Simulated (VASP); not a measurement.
Set up this calculation in VASP 6.6.1, as the native input.

```
Task                   : single point
Functional             : PBEsol
Potentials or basis    : VASP PAW PBE potentials, release 64 (Br, Cl, La, O)
Cutoff                 : 520 eV
k mesh                 : 1 × 1 × 1
Occupations            : gaussian, width 0.1 eV
Spin                   : no spin polarisation
Dipole correction      : no
Further INCAR settings : LREAL = Auto; ALGO = Normal; EDIFF = 1e-07; NBANDS = 114
```

The structure of La4BrCl3O4 lies in POSCAR:

```
La4BrCl3O4
1.0
    8.1187765177      0.0000000000      0.0000000000
    0.0000000000      8.1187765177      0.0000000000
    0.0000000000      0.0000000000      8.1187765177
Br Cl La O
2 6 8 8
Direct
   -0.0411738147      0.6886849253      0.4935145082
    0.4172283832      0.3513053961      0.3582561971
    0.2898201465      0.0567729631      0.0132883323
    1.0128967070      1.0489849033      0.6063727693
    0.5553629898      0.4818014132      0.0109805954
    0.1737689166      0.6318100996      0.8514871650
    0.7669868713      0.4515050996      0.6604739012
    0.5155658603      0.7581067155      0.7195967258
    0.6350704430      0.6974447428      0.2247708132
    0.6489017143      0.1050049842      0.1927848361
    0.3578620490      0.4396210429      0.7701954828
    0.8303619376      0.7594656641      0.8316721104
    0.1031777384      0.2646927151      0.3629013551
    0.9084767864      0.2912650687      0.9188694853
    0.1170608648      0.7928123143      0.1691938431
    0.5153680473      0.0637295532      0.6612365777
    0.8468606058      0.1443696593      0.3350825083
    1.0054128208      0.1123766614      0.1285993028
    0.3661217911      0.6775678562      0.1439485368
    0.6717063819      1.1725038840      0.8961502985
    0.1914558181      0.3063087147      0.6581579119
    0.5514676984      0.8964773182      0.4714864354
   -0.0207345281      0.5847188908      1.0587772654
   -0.3062133801      0.8874404886      1.0399486895
```

The input as run:

INCAR

```
ALGO = Normal
EDIFF = 1E-7
ENCUT = 520
GGA = PS
ISIF = 2
ISMEAR = 0
LASPH = True
LCHARG = True
LELF = True
LREAL = Auto
LVHAR = True
LWAVE = False
NBANDS = 114
NELM = 60
PREC = Accurate
SIGMA = 0.1
```

KPOINTS

```
k-points
0
Gamma
  1 1 1
```

Potentials or basis: VASP PAW PBE potentials, release 64 (Br, Cl, La, O).

The run is started by

```sh
$ cat potpaw_PBE.64/Br/POTCAR potpaw_PBE.64/Cl/POTCAR potpaw_PBE.64/La/POTCAR potpaw_PBE.64/O/POTCAR > POTCAR
$ mpirun -np 1 vasp_gam > vasp.out
```

It gave:

```yaml
Pressure: 5.8 GPa
Largest_force: 5.564 eV/Å
```

Caveat: the k points lie up to 0.77 Å⁻¹ apart; the PAW data sets were made with another functional, which shifts forces and pressure a little.

It took 2.8 min on 1 thread of Intel(R) Xeon(R) 6975P-C (Granite Rapids), with other jobs on the host, peak memory 0.49 GiB.
